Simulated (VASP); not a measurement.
# WSe2 in VASP: a series of runs

WSe2 is run at these levels: PBE+D3(BJ); tasks: single point.

All numbers are computed with VASP 6.6.1; they aren't measurements. Logs are shortened: lines on timing, memory, paths and dates and some standing lists are left out, and cuts for length are marked.

## Step 1: The cell of the first run

The cell holds a slab with vacuum, 3 atoms: a = 3.286 Å, b = 3.286 Å, c = 32.000 Å, α = 90.00°, β = 90.00°, γ = 120.00°.

## Step 2: Single point, PBE+D3(BJ)

INCAR reads:

```
SYSTEM = WSe2
ALGO = Normal
DIPOL = 0.5 0.5 0.500
EDIFF = 1E-6
ENCUT = 400
GGA = PE
GGA_COMPAT = .False.
IDIPOL = 3
ISIF = 2
ISMEAR = 0
IVDW = 12
LASPH = .True.
LCHARG = .False.
LDIPOL = .True.
LREAL = .False.
LWAVE = .False.
NBANDS = 20
NELM = 120
NELMDL = -8
PREC = Accurate
SIGMA = 0.02
```

KPOINTS reads:

```
k-points
0
Gamma
  9 9 1
  0 0 0
```

POSCAR reads:

```
WSe2
1.0
    3.2860000000      0.0000000000      0.0000000000
   -1.6430000000      2.8457594768      0.0000000000
    0.0000000000      0.0000000000     32.0000000000
W Se
1 2
Direct
    0.0000000000      0.0000000000      0.5000000000
    0.3333333333      0.6666666667      0.5544531250
    0.3333333333      0.6666666667      0.4455468750
```

Potentials or basis: VASP PAW PBE potentials, release 64 (W_sv, Se).

Started as:

```
$ cat potpaw_PBE.64/W_sv/POTCAR potpaw_PBE.64/Se/POTCAR > POTCAR
$ mpirun -np 1 vasp_std > vasp.out
```

OUTCAR:

```text
SYSTEM = WSe2
   EDIFF = 1E-6
   ENCUT = 400
   GGA = PE
   ISIF = 2
   ISMEAR = 0
   IVDW = 12
   LASPH = .True.
   LREAL = .False.
   NELM = 120
   NELMDL = -8
   PREC = Accurate
 IVDW          = 12

 ion  position               nearest neighbor table
   1  0.000  0.000  0.500-   2 2.58   3 2.58   2 2.58   3 2.58   2 2.58   3 2.58
   2  0.333  0.667  0.554-   1 2.58   1 2.58   1 2.58
   3  0.333  0.667  0.446-   1 2.58   1 2.58   1 2.58

  LATTYP: Found a hexagonal cell.
 ALAT       =     3.2860000000
 C/A-ratio  =     9.7382836275

  Lattice vectors:

 A1 = (   3.2860000000,   0.0000000000,   0.0000000000)
 A2 = (  -1.6430000000,   2.8457594768,   0.0000000000)
 A3 = (   0.0000000000,   0.0000000000,  32.0000000000)

Analysis of symmetry for initial positions (statically):
=====================================================================
 Subroutine PRICEL returns:
 Original cell was already a primitive cell.

 Routine SETGRP: Setting up the symmetry group for a
 hexagonal supercell.

 Subroutine GETGRP returns: Found 12 space group operations
 (whereof 12 operations were pure point group operations)
 out of a pool of 24 trial point group operations.

The static configuration has the point symmetry D_3h.

Analysis of symmetry for dynamics (positions and initial velocities):
=====================================================================
 Subroutine PRICEL returns:
 Original cell was already a primitive cell.

 Routine SETGRP: Setting up the symmetry group for a
 hexagonal supercell.

 Subroutine GETGRP returns: Found 12 space group operations
 (whereof 12 operations were pure point group operations)
 out of a pool of 24 trial point group operations.

The dynamic configuration has the point symmetry D_3h.

 Subroutine INISYM returns: Found 12 space group operations
 (whereof 12 operations are pure point group operations),
 and found     1 'primitive' translations

----------------------------------------------------------------------------------------

                                     Primitive cell

  volume of cell :     299.2373

  direct lattice vectors                    reciprocal lattice vectors
     3.286000000  0.000000000  0.000000000     0.304321363  0.175700021  0.000000000
    -1.643000000  2.845759477  0.000000000     0.000000000  0.351400042  0.000000000
     0.000000000  0.000000000 32.000000000     0.000000000  0.000000000  0.031250000

  length of vectors
     3.286000000  3.286000000 32.000000000     0.351400042  0.351400042  0.031250000

  position of ions in fractional coordinates (direct lattice)
     0.000000000  0.000000000  0.500000000
     0.333333333  0.666666667  0.554453125
     0.333333333  0.666666667  0.445546875

  ion indices of the primitive-cell ions
   primitive index   ion index
                 1           1
                 2           2
                 3           3

----------------------------------------------------------------------------------------

 KPOINTS: k-points

Automatic generation of k-mesh.
 Grid dimensions read from file:
 generate k-points for:    9    9    1

 Generating k-lattice:

  Cartesian coordinates                     Fractional coordinates (reciprocal lattice)
     0.033813485  0.019522225  0.000000000     0.111111111  0.000000000  0.000000000
     0.000000000  0.039044449  0.000000000     0.000000000  0.111111111  0.000000000
     0.000000000  0.000000000  0.031250000     0.000000000  0.000000000  1.000000000

  Length of vectors
     0.039044449  0.039044449  0.031250000

  Shift w.r.t. Gamma in fractional coordinates (k-lattice)
     0.000000000  0.000000000  0.000000000

 Subroutine IBZKPT returns following result:
 ===========================================

 Found     12 irreducible k-points:

 Following reciprocal coordinates:
            Coordinates               Weight
  0.000000  0.000000  0.000000      1.000000
  0.111111  0.000000  0.000000      6.000000
  0.222222 -0.000000  0.000000      6.000000
  0.333333  0.000000  0.000000      6.000000
  0.444444 -0.000000  0.000000      6.000000
  0.111111  0.111111  0.000000      6.000000
  0.222222  0.111111  0.000000     12.000000
  0.333333  0.111111  0.000000     12.000000
  0.444444  0.111111  0.000000      6.000000
  0.222222  0.222222  0.000000      6.000000
  0.333333  0.222222  0.000000     12.000000
  0.333333  0.333333  0.000000      2.000000
   k-points           NKPTS =     12   k-points in BZ     NKDIM =     12   number of bands    NBANDS=     20
   number of dos      NEDOS =    301   number of ions     NIONS =      3
   total plane-waves  NPLWV = 120960
   dimension x,y,z NGX =    24 NGY =   24 NGZ =  210
   dimension x,y,z NGXF=    48 NGYF=   48 NGZF=  420
   ions per type =               1   2
   NGX,Y,Z   is equivalent  to a cutoff of  12.14, 12.14, 10.91 a.u.
   NGXF,Y,Z  is equivalent  to a cutoff of  24.28, 24.28, 21.82 a.u.
 SYSTEM =  WSe2
   PREC   = accura    normal or accurate (medium, high low for compatibility)
   ISTART =      0    job   : 0-new  1-cont  2-samecut
   ICHARG =      2    charge: 1-file 2-atom 10-const
   ISPIN  =      1    spin polarized calculation?
   LNONCOLLINEAR =      F non collinear calculations
   LSORBIT =      F    spin-orbit coupling
   LASPH  =      T    aspherical Exc in radial PAW
   ENCUT  =  400.0 eV  29.40 Ry    5.42 a.u.   5.36  5.36 52.18*2*pi/ulx,y,z
   NELM   =    120;   NELMIN=  2; NELMDL= -8     # of ELM steps
   EDIFF  = 0.1E-05   stopping-criterion for ELM
   LREAL  =      F    real-space projection
[... 7 lines left out ...]
   TEBEG  =    0.0;   TEEND  =   0.0 temperature during run
   PSTRESS=    0.0 pullay stress
   NELECT =      26.0000    total number of electrons
   NUPDOWN=      -1.0000    fix difference up-down
   EMIN   =  10.00;   EMAX   =-10.00  energy-range for DOS
   EFERMI =   0.00;   METHOD = LEGACY
   ISMEAR =     0;   SIGMA  =   0.02  broadening in eV -4-tet -1-fermi 0-gaus
   EFERMI_NEDOS =   21; number of points for ismear=-14 and -15
   IALGO  =     38    algorithm
   IMIX   =      4    mixing-type and parameters
     AMIX     =   0.40;   BMIX     =  1.00
     AMIX_MAG =   1.60;   BMIX_MAG =  1.00
  volume/ion in A,a.u.               =      99.75       673.12
  Fermi-wavevector in a.u.,A,eV,Ry     =   0.725094  1.370228  7.153408  0.525761
  Thomas-Fermi vector in A             =   1.815729
   LORBIT       =      0    0 simple, 1 ext, 2 COOP (PROOUT), +10 PAW based schemes
   GGA     = PE    functional components
   LHFCALC =     F    Hartree Fock is set to
   AEXX    =    0.0000 exact exchange contribution
   IVDW    =    12    specifies the selected vdW correction
   LEPSILON=     F    determine dielectric tensor
   LRPA    =     F    only Hartree local field effects (RPA)
 non-spin polarized calculation
 Gauss-broadening in eV      SIGMA  =   0.02
  energy-cutoff  :      400.00
  volume of cell :      299.24
 maximum number of plane-waves:      5493
 NGX is ok and might be reduce to    24
   NGX = 11   NGY = 11   NGZ =105

 dipolmoment           0.000000      0.000000      0.000000 electrons x Angstroem

 number of electron      25.9999995 magnetization

 dipolmoment           0.000000      0.000000     -0.000000 electrons x Angstroem

 Free energy of the ion-electron system (eV)
  ---------------------------------------------------
  ext. energy  EPLUGINS =         0.00000000
  ---------------------------------------------------
  free energy    TOTEN  =       -21.57372798 eV

  energy without entropy =      -21.57372798  energy(sigma->0) =      -21.57372798

 E-fermi :  -2.4666     XC(G=0):  -2.5710

 val. band max:       -2.7494117959   @ k =   0.3333   0.3333   0.0000
 cond. band min:      -1.2157687121   @ k =   0.2222   0.1111   0.0000
 fundamental gap:      1.5336430838
 Fermi energy:        -2.4666148564

 k-point     1 :       0.0000    0.0000    0.0000
  band No.  band energies     occupation
      1     -76.8781      2.00000
      2     -41.1016      2.00000
      3     -40.9529      2.00000
      4     -40.9529      2.00000
      5     -17.4000      2.00000
      6     -16.3313      2.00000
[... 12 lines left out ...]
     19       1.8454      0.00000
     20       2.2269      0.00000

 k-point     2 :       0.1111    0.0000    0.0000
  band No.  band energies     occupation
      1     -76.8770      2.00000
      2     -41.0968      2.00000
      3     -40.9795      2.00000
      4     -40.9592      2.00000
      5     -17.2185      2.00000
      6     -16.2296      2.00000
[... 12 lines left out ...]
     19       2.0938      0.00000
     20       2.4854      0.00000

 k-point     3 :       0.2222   -0.0000    0.0000
  band No.  band energies     occupation
      1     -76.8739      2.00000
      2     -41.0844      2.00000
      3     -41.0465      2.00000
      4     -40.9751      2.00000
      5     -16.7163      2.00000
      6     -15.9499      2.00000
[... 12 lines left out ...]
     19       2.7751      0.00000
     20       3.1704      0.00000

 k-point     4 :       0.3333    0.0000    0.0000
  band No.  band energies     occupation
      1     -76.8705      2.00000
      2     -41.1217      2.00000
      3     -41.0703      2.00000
      4     -40.9932      2.00000
      5     -16.0375      2.00000
      6     -15.5817      2.00000
[... 153 lines left out ...]
 k-point    11 :       0.3333    0.2222    0.0000
  band No.  band energies     occupation
      1     -76.8673      2.00000
      2     -41.1434      2.00000
      3     -41.0593      2.00000
      4     -41.0571      2.00000
      5     -15.2653      2.00000
      6     -15.1607      2.00000
[... 12 lines left out ...]
     19       4.4855      0.00000
     20       5.3062      0.00000

 k-point    12 :       0.3333    0.3333    0.0000
  band No.  band energies     occupation
      1     -76.8667      2.00000
      2     -41.1191      2.00000
      3     -41.1001      2.00000
      4     -41.0547      2.00000
      5     -15.1096      2.00000
      6     -15.0713      2.00000
[... 12 lines left out ...]
     19       3.6859      0.00000
     20       5.7478      0.00000

------------------------ aborting loop because EDIFF is reached ----------------------------------------

 vacuum level on the upper side and lower side of the slab       (xc-potential included)        -0.007        -0.007

 Edisp (eV)   -0.99836

 E8    (eV) :    -0.4740

  FORCE on cell =-STRESS in cart. coord.  units (eV):
  Direction    XX          YY          ZZ          XY          YZ          ZX
  --------------------------------------------------------------------------------------
  -------------------------------------------------------------------------------------
  Total      -1.07335    -1.07335    -3.13075    -0.00000     0.00000    -0.00000
  in kB      -5.74692    -5.74692   -16.76269    -0.00000     0.00000    -0.00000
  external pressure =       -9.42 kB  Pullay stress =        0.00 kB

 VOLUME and BASIS-vectors are now :
 -----------------------------------------------------------------------------
  energy-cutoff  :      400.00
  volume of cell :      299.24
      direct lattice vectors                 reciprocal lattice vectors
     3.286000000  0.000000000  0.000000000     0.304321363  0.175700021  0.000000000
    -1.643000000  2.845759477  0.000000000     0.000000000  0.351400042  0.000000000
     0.000000000  0.000000000 32.000000000     0.000000000  0.000000000  0.031250000

 POSITION                                       TOTAL-FORCE (eV/Angst)
 -----------------------------------------------------------------------------------
      0.00000      0.00000     16.00000        -0.000000      0.000000      0.000000
     -0.00000      1.89717     17.74250        -0.000000      0.000000     -0.891623
     -0.00000      1.89717     14.25750         0.000000     -0.000000      0.891623
 -----------------------------------------------------------------------------------
    total drift:                                0.000000     -0.000000     -0.000000

  FREE ENERGIE OF THE ION-ELECTRON SYSTEM (eV)
  ---------------------------------------------------
  free  energy   TOTEN  =       -22.5720912681 eV

  energy  without entropy=      -22.5720912681  energy(sigma->0) =      -22.57209127

 vacuum level on the upper side and lower side of the slab         2.225         2.225
```

It took 95 s on 1 thread of Intel Xeon (Emerald Rapids), shared host; peak memory 0.35 GiB.

What came out:

```
Free energy                : -22.5721 eV
Largest force              : 0.892 eV/Å
Band gap on the k mesh     : 1.53 eV (least direct gap 1.78 eV)
Dispersion energy per atom : -0.333 eV
```

Forces on the atoms (eV/Å):
```
W    0.000  0.000  0.000
Se   0.000  0.000 -0.892
Se   0.000  0.000  0.892
```

Levels at points of the mesh, in eV from the valence-band top:
| k point | band 10 | band 11 | band 12 | band 13 | band 14 | band 15 | band 16 | band 17 |
| --- | --- | --- | --- | --- | --- | --- | --- | --- |
| (0.00, 0.00, 0.00) | -2.04 | -0.97 | -0.97 | -0.61 | 2.92 | 2.92 | 2.97 | 2.97 |

Caveat: spin-orbit coupling is left out, which moves the levels of the heavy elements.

(Part 1 of 2 ends here.)
